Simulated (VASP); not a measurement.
# W3N4 (Pm-3m) in VASP: a series of runs

The runs below take W3N4 through single point, with PBEsol+U.

All numbers are computed with VASP 6.6.1; they aren't measurements. Logs are shortened: lines on timing, memory, paths and dates and some standing lists are left out, and cuts for length are marked.

**1. The cell of the first run**

The structure is cubic, space group Pm-3m (No. 221). Conventional cell: a = 4.122 Å, b = 4.122 Å, c = 4.122 Å, α = 90.00°, β = 90.00°, γ = 90.00°. Within 2.7 Å of W (site symmetry 4/mmm) lie 6 N at 2.06 Å. N (site symmetry m-3m) has 6 W at 2.06 Å within 2.7 Å. N (site symmetry 4/mmm) has 4 W at 2.06 Å within 2.7 Å.

**2. Single point, PBEsol+U, collinear spin**

The input, INCAR:

```
SYSTEM = W3N4
PREC = Accurate ; ENCUT = 600
EDIFF = 1E-6 ; ISMEAR = 0
SIGMA = 0.05 ; LREAL = .FALSE.
LASPH = .TRUE. ; NELM = 200
ALGO = Normal ; ISIF = 2
LWAVE = .FALSE. ; LCHARG = .FALSE.
ISPIN = 2 ; MAGMOM = 0.91 0.91 0.91 0.2 0.15 0.15 0.15
LORBIT = 11 ; NUPDOWN = 5.4
LMAXMIX = 4 ; LDAU = .TRUE.
LDAUTYPE = 2 ; LDAUL = 2 -1
LDAUU = 4 0 ; LDAUJ = 0 0
LDAUPRINT = 1 ; GGA = PS
NBANDS = 44 ; GGA_COMPAT = .FALSE.
```

The input, KPOINTS:

```
regular mesh
0
G
  6 6 6
  0 0 0
```

The input, POSCAR:

```
W3N4
1.0
    4.1219995300      0.0000000000      0.0000000000
    0.0000000000      4.1219995300      0.0000000000
    0.0000000000      0.0000000000      4.1219995300
W N
3 4
Direct
    0.5000000000      0.5000000000      0.0000000000
    0.0000000000      0.5000000000      0.5000000000
    0.5000000000      0.0000000000      0.5000000000
    0.5000000000      0.5000000000      0.5000000000
    0.5000000000      0.0000000000      0.0000000000
    0.0000000000      0.5000000000      0.0000000000
    0.0000000000      0.0000000000      0.5000000000
```

Potentials or basis: VASP PAW PBE potentials, release 64 (W_sv, N).

Run with:

```
cat potpaw_PBE.64/W_sv/POTCAR potpaw_PBE.64/N/POTCAR > POTCAR
mpirun -np 1 vasp_std > vasp.out
```

OUTCAR:

```text
SYSTEM = W3N4
   PREC = Accurate
   ENCUT = 600
   EDIFF = 1E-6
   ISMEAR = 0
   LREAL = .FALSE.
   LASPH = .TRUE.
   NELM = 200
   ISIF = 2
   ISPIN = 2
   LORBIT = 11
   NUPDOWN = 5.4
   GGA = PS

 ion  position               nearest neighbor table
   1  0.500  0.500  0.000-   4 2.06   5 2.06   6 2.06   4 2.06   5 2.06   6 2.06   3 2.91   3 2.91
                             3 2.91   2 2.91   3 2.91   2 2.91   2 2.91   2 2.91
   2  0.000  0.500  0.500-   4 2.06   6 2.06   7 2.06   6 2.06   7 2.06   4 2.06   3 2.91   3 2.91
                             1 2.91   1 2.91   3 2.91   1 2.91   1 2.91   3 2.91
   3  0.500  0.000  0.500-   4 2.06   5 2.06   7 2.06   5 2.06   4 2.06   7 2.06   2 2.91   1 2.91
                             2 2.91   1 2.91   1 2.91   2 2.91   1 2.91   2 2.91
   4  0.500  0.500  0.500-   1 2.06   2 2.06   3 2.06   1 2.06   3 2.06   2 2.06
   5  0.500  0.000  0.000-   1 2.06   3 2.06   3 2.06   1 2.06
   6  0.000  0.500  0.000-   1 2.06   2 2.06   2 2.06   1 2.06
   7  0.000  0.000  0.500-   2 2.06   3 2.06   2 2.06   3 2.06

  LATTYP: Found a simple cubic cell.
 ALAT       =     4.1219995300

  Lattice vectors:

 A1 = (   4.1219995300,   0.0000000000,   0.0000000000)
 A2 = (   0.0000000000,   4.1219995300,   0.0000000000)
 A3 = (   0.0000000000,   0.0000000000,   4.1219995300)

Analysis of symmetry for initial positions (statically):
=====================================================================
 Subroutine PRICEL returns:
 Original cell was already a primitive cell.

 Routine SETGRP: Setting up the symmetry group for a
 simple cubic supercell.

 Subroutine GETGRP returns: Found 48 space group operations
 (whereof 48 operations were pure point group operations)
 out of a pool of 48 trial point group operations.

The static configuration has the point symmetry O_h .

Analysis of symmetry for dynamics (positions and initial velocities):
=====================================================================
 Subroutine PRICEL returns:
 Original cell was already a primitive cell.

 Routine SETGRP: Setting up the symmetry group for a
 simple cubic supercell.

 Subroutine GETGRP returns: Found 48 space group operations
 (whereof 48 operations were pure point group operations)
 out of a pool of 48 trial point group operations.

The dynamic configuration has the point symmetry O_h .

Analysis of structural, dynamic, and magnetic symmetry:
=====================================================================
 Subroutine PRICEL returns:
 Original cell was already a primitive cell.

 Routine SETGRP: Setting up the symmetry group for a
 simple cubic supercell.

 Subroutine GETGRP returns: Found 48 space group operations
 (whereof 48 operations were pure point group operations)
 out of a pool of 48 trial point group operations.

The overall configuration has the point symmetry O_h .

 Subroutine INISYM returns: Found 48 space group operations
 (whereof 48 operations are pure point group operations),
 and found     1 'primitive' translations

----------------------------------------------------------------------------------------

                                     Primitive cell

  volume of cell :      70.0364

  direct lattice vectors                    reciprocal lattice vectors
     4.121999530  0.000000000  0.000000000     0.242600707  0.000000000  0.000000000
     0.000000000  4.121999530  0.000000000     0.000000000  0.242600707  0.000000000
     0.000000000  0.000000000  4.121999530     0.000000000  0.000000000  0.242600707
[... 102 lines left out ...]
   EMIN   =  10.00;   EMAX   =-10.00  energy-range for DOS
   EFERMI =   0.00;   METHOD = LEGACY
   ISMEAR =     0;   SIGMA  =   0.05  broadening in eV -4-tet -1-fermi 0-gaus
   EFERMI_NEDOS =   21; number of points for ismear=-14 and -15
   IALGO  =     38    algorithm
   IMIX   =      4    mixing-type and parameters
     AMIX     =   0.40;   BMIX     =  1.00
     AMIX_MAG =   1.60;   BMIX_MAG =  1.00
  volume/ion in A,a.u.               =      10.01        67.52
  Fermi-wavevector in a.u.,A,eV,Ry     =   1.571921  2.970500 33.619132  2.470936
  Thomas-Fermi vector in A             =   2.673433
   LORBIT       =     11    0 simple, 1 ext, 2 COOP (PROOUT), +10 PAW based schemes
 LDA+U is selected, type is set to LDAUTYPE =  2
   angular momentum for each species LDAUL =     2   -1
   U (eV)           for each species LDAUU =   4.0  0.0
   J (eV)           for each species LDAUJ =   0.0  0.0
   GGA     = PS    functional components
   LHFCALC =     F    Hartree Fock is set to
   AEXX    =    0.0000 exact exchange contribution
   IVDW    =     0    specifies the selected vdW correction
   LEPSILON=     F    determine dielectric tensor
   LRPA    =     F    only Hartree local field effects (RPA)
 spin polarized calculation
 Gauss-broadening in eV      SIGMA  =   0.05
  energy-cutoff  :      600.00
  volume of cell :       70.04
 maximum number of plane-waves:      2360
 NGX is ok and might be reduce to    36
   NGX = 17   NGY = 17   NGZ = 17

atom =   1  type =  1  l = 2

 onsite density matrix

spin component  1
[... 83 lines left out ...]
  o =  0.1605  v =  0.0000  0.0000  0.0000  0.0000  0.0000  0.0000  0.0000  0.0000 -1.0000 -0.0000      0.0000  0.0000  0.0000  0.0000  0.0000  0.0000  0.0000  0.0000  0.0000  0.0000
  o =  0.1864  v =  0.0000  0.0000  0.0000  0.0000  0.0000  0.0000 -1.0000  0.0000 -0.0000  0.0000      0.0000  0.0000  0.0000  0.0000  0.0000  0.0000  0.0000  0.0000  0.0000  0.0000
  o =  0.1864  v =  0.0000  0.0000  0.0000  0.0000  0.0000  1.0000  0.0000  0.0000  0.0000  0.0000      0.0000  0.0000  0.0000  0.0000  0.0000  0.0000  0.0000  0.0000  0.0000  0.0000
  o =  0.2774  v =  0.0000  0.0000  0.0000  0.0000  0.0000  0.0000 -0.0000 -0.5000 -0.0000 -0.8660      0.0000  0.0000  0.0000  0.0000  0.0000  0.0000  0.0000  0.0000  0.0000  0.0000
  o =  0.2937  v =  0.0000  0.0000  0.0000  0.0000  0.0000  0.0000 -0.0000 -0.8660  0.0000  0.5000      0.0000  0.0000  0.0000  0.0000  0.0000  0.0000  0.0000  0.0000  0.0000  0.0000
  o =  0.3354  v =  0.0000 -0.0000 -0.5000 -0.0000 -0.8660  0.0000  0.0000  0.0000  0.0000  0.0000      0.0000  0.0000  0.0000  0.0000  0.0000  0.0000  0.0000  0.0000  0.0000  0.0000
  o =  0.3414  v =  0.0000 -0.0000  0.8660  0.0000 -0.5000  0.0000  0.0000  0.0000  0.0000  0.0000      0.0000  0.0000  0.0000  0.0000  0.0000  0.0000  0.0000  0.0000  0.0000  0.0000
  o =  0.5698  v =  0.0000  1.0000 -0.0000 -0.0000 -0.0000  0.0000  0.0000  0.0000  0.0000  0.0000      0.0000  0.0000  0.0000  0.0000  0.0000  0.0000  0.0000  0.0000  0.0000  0.0000
  o =  0.5698  v =  1.0000  0.0000  0.0000  0.0000  0.0000  0.0000  0.0000  0.0000  0.0000  0.0000      0.0000  0.0000  0.0000  0.0000  0.0000  0.0000  0.0000  0.0000  0.0000  0.0000
  o =  0.5827  v =  0.0000  0.0000 -0.0000  1.0000 -0.0000  0.0000  0.0000  0.0000  0.0000  0.0000      0.0000  0.0000  0.0000  0.0000  0.0000  0.0000  0.0000  0.0000  0.0000  0.0000

 number of electron      62.0000003 magnetization       5.3999587

 Free energy of the ion-electron system (eV)
  ---------------------------------------------------
  ext. energy  EPLUGINS =         0.00000000
  ---------------------------------------------------
  free energy    TOTEN  =       -60.41782955 eV

  energy without entropy =      -60.41093388  energy(sigma->0) =      -60.41438172

 E-fermi :   9.4509     XC(G=0): -13.5344

 val. band max:       12.3892826492   @ k =   0.5000   0.5000   0.1667
 cond. band min:       9.4553074112   @ k =   0.3333   0.3333   0.1667
 fundamental gap:     -2.9339752380
 Fermi energy:        12.4022581206

 spin component 1

 k-point     1 :       0.0000    0.0000    0.0000
  band No.  band energies     occupation
      1     -64.4085      1.00000
      2     -64.3169      1.00000
      3     -64.3169      1.00000
      4     -29.3029      1.00000
      5     -29.3028      1.00000
      6     -29.3028      1.00000
[... 909 lines left out ...]
     42      19.9999      0.00000
     43      19.9999      0.00000
 Fermi energy:         9.4508897947

 spin component 2

 k-point     1 :       0.0000    0.0000    0.0000
  band No.  band energies     occupation
      1     -63.7847      1.00000
      2     -63.6957      1.00000
      3     -63.6957      1.00000
      4     -28.4704      1.00000
      5     -28.4704      1.00000
      6     -28.4704      1.00000
[... 909 lines left out ...]
     42      20.7807      0.00000
     43      20.7807      0.00000
 [bands above 43 left out]

------------------------ aborting loop because EDIFF is reached ----------------------------------------

  FORCE on cell =-STRESS in cart. coord.  units (eV):
  Direction    XX          YY          ZZ          XY          YZ          ZX
  --------------------------------------------------------------------------------------
  -------------------------------------------------------------------------------------
  Total       20.2625407     20.2625407     20.2625407      0.0000000     -0.0000000      0.0000000
  in kB      463.5330107    463.5330107    463.5330107      0.0000000     -0.0000000      0.0000000
  external PRESSURE =     463.5330107 kB  Pullay stress =       0.0000000 kB

 VOLUME and BASIS-vectors are now :
 -----------------------------------------------------------------------------
  energy-cutoff  :      600.00
  volume of cell :       70.04
      direct lattice vectors                 reciprocal lattice vectors
     4.121999530  0.000000000  0.000000000     0.242600707  0.000000000  0.000000000
     0.000000000  4.121999530  0.000000000     0.000000000  0.242600707  0.000000000
     0.000000000  0.000000000  4.121999530     0.000000000  0.000000000  0.242600707

 POSITION                                       TOTAL-FORCE (eV/Angst)
 -----------------------------------------------------------------------------------
      2.06100      2.06100      0.00000         0.000000      0.000000      0.000000
      0.00000      2.06100      2.06100         0.000000      0.000000      0.000000
      2.06100      0.00000      2.06100         0.000000      0.000000      0.000000
      2.06100      2.06100      2.06100         0.000000      0.000000      0.000000
      2.06100      0.00000      0.00000         0.000000      0.000000      0.000000
      0.00000      2.06100      0.00000         0.000000      0.000000      0.000000
      0.00000      0.00000      2.06100         0.000000      0.000000      0.000000
 -----------------------------------------------------------------------------------
    total drift:                                0.000000      0.000000      0.000000

  FREE ENERGIE OF THE ION-ELECTRON SYSTEM (eV)
  ---------------------------------------------------
  free  energy   TOTEN  =       -60.4178295495 eV

  energy  without entropy=      -60.4109338846  energy(sigma->0) =      -60.41438172

 total charge

# of ion       s       p       d       tot
------------------------------------------
    1        2.338   6.439   3.443  12.220
    2        2.338   6.439   3.443  12.220
    3        2.338   6.439   3.443  12.220
    4        1.232   2.681   0.000   3.913
    5        1.242   2.520   0.000   3.762
    6        1.242   2.520   0.000   3.762
    7        1.242   2.520   0.000   3.762
--------------------------------------------------
tot         11.973  29.557  10.330  51.859

 magnetization (x)

# of ion       s       p       d       tot
------------------------------------------
    1        0.021   0.008   1.284   1.312
    2        0.021   0.008   1.284   1.312
    3        0.021   0.008   1.284   1.312
    4        0.004   0.130   0.000   0.133
    5        0.002   0.163   0.000   0.166
    6        0.002   0.163   0.000   0.166
    7        0.002   0.163   0.000   0.166
--------------------------------------------------
tot          0.073   0.644   3.851   4.567
```

It took 1.9 min on 1 thread of Oxide Virtual Turin-like, shared host; peak memory 0.27 GiB.

Results:

| Property | Result |
| --- | --- |
| Free energy | -60.4178 eV |
| Pressure | 46.4 GPa |
| Net moment | 5.40 μB per cell |
| Site moments | W +1.31; N +0.13, +0.17 (each value once) μB |
| Valence electrons inside the program's atomic spheres | W 12.22; N 3.91, 3.76 (each value once) |

Eigenvalues of the final occupation matrices:
```tsv
site	spin	trace	eigenvalues
site 1 d	1	2.40	0.34 0.34 0.57 0.57 0.58
site 1 d	2	1.10	0.16 0.19 0.19 0.28 0.29
site 2 d	1	2.40	0.34 0.34 0.57 0.57 0.58
site 2 d	2	1.10	0.16 0.19 0.19 0.28 0.29
site 3 d	1	2.40	0.34 0.34 0.57 0.57 0.58
site 3 d	2	1.10	0.16 0.19 0.19 0.28 0.29
```

Caveat: the moment is held away from its start; the cell stands under pressure; the PAW data sets were made with another functional, which shifts forces and pressure a little; spin-orbit coupling is left out, which moves the levels of the heavy elements; the total moment is fixed, so each spin has its own Fermi level and the state may be an excited one.

**3. Single point, PBEsol+U, collinear spin**

The input, INCAR:

```
SYSTEM = W3N4
ALGO = Normal
EDIFF = 1E-6
ENCUT = 600
GGA = PS
GGA_COMPAT = .False.
ISIF = 2
ISMEAR = 0
ISPIN = 2
LASPH = .True.
LCHARG = .False.
LDAU = .True.
LDAUJ = 0 0
LDAUL = 2 -1
LDAUPRINT = 1
LDAUTYPE = 2
LDAUU = 4 0
LMAXMIX = 4
LORBIT = 11
LREAL = .False.
LWAVE = .False.
MAGMOM = 0.22 0.22 0.22 0.06 -0.03 -0.03 -0.03
NBANDS = 44
NELM = 200
PREC = Accurate
SIGMA = 0.05
```

The input, KPOINTS:

```
k-points
0
Gamma
  6 6 6
  0 0 0
```

POSCAR is that of step 2.

Potentials or basis: VASP PAW PBE potentials, release 64 (W_sv, N).

Run with:

```
cat potpaw_PBE.64/W_sv/POTCAR potpaw_PBE.64/N/POTCAR > POTCAR
mpirun -np 1 vasp_std > vasp.out
```

Wall time 2 min (1 thread of Oxide Virtual Turin-like, shared host); peak memory 0.27 GiB.

It converged, with:

```
Free energy                                           : -63.4705 eV
Pressure                                              : 28.0 GPa
Net moment                                            : 1.08 μB per cell
Site moments                                          : W +0.31; N +0.05, -0.01 (each value once) μB
Valence electrons inside the program's atomic spheres : W 12.15; N 3.91, 3.76 (each value once)
```

Levels at points of the mesh, in eV from the Fermi level:
Spin up:
| k point | band 28 | band 29 | band 30 | band 31 | band 32 | band 33 | band 34 | band 35 | band 36 | band 37 |
| --- | --- | --- | --- | --- | --- | --- | --- | --- | --- | --- |
| (0.00, 0.00, 0.00) | -3.68 | -2.33 | -2.33 | -2.33 | -1.17 | -1.17 | -1.17 | -0.17 | -0.17 | 1.65 |
| (0.50, 0.00, 0.00) | -3.90 | -3.69 | -2.09 | -0.30 | -0.30 | 0.00 | 0.00 | 0.13 | 1.97 | 1.97 |
| (0.50, 0.50, 0.00) | -1.64 | -0.88 | 0.10 | 0.10 | 0.33 | 0.33 | 1.16 | 1.16 | 2.18 | 2.41 |
| (0.50, 0.50, 0.50) | -3.11 | 0.98 | 0.98 | 0.98 | 1.55 | 1.55 | 1.55 | 2.63 | 2.63 | 2.86 |
Spin down:
```
           k point  band 28  band 29  band 30  band 31  band 32  band 33
(0.00, 0.00, 0.00)    -3.66    -2.34    -2.34    -2.34    -0.52    -0.52
(0.50, 0.00, 0.00)    -3.86    -3.70    -1.47     0.13     0.13     0.32
(0.50, 0.50, 0.00)    -1.67    -0.32     0.47     0.64     0.64     0.82
(0.50, 0.50, 0.50)    -2.91     1.52     1.52     1.52     2.00     2.00
```

Eigenvalues of the final occupation matrices:
```
    site  spin  trace               eigenvalues
site 1 d     1   1.87  0.31 0.32 0.40 0.42 0.42
site 1 d     2   1.56  0.29 0.29 0.31 0.33 0.33
site 2 d     1   1.87  0.31 0.32 0.40 0.42 0.42
site 2 d     2   1.56  0.29 0.29 0.31 0.33 0.33
site 3 d     1   1.87  0.31 0.32 0.40 0.42 0.42
site 3 d     2   1.56  0.29 0.29 0.31 0.33 0.33
```

Caveat: the cell stands under pressure; a moment this small can come from the mesh or the smearing; the PAW data sets were made with another functional, which shifts forces and pressure a little; spin-orbit coupling is left out, which moves the levels of the heavy elements.
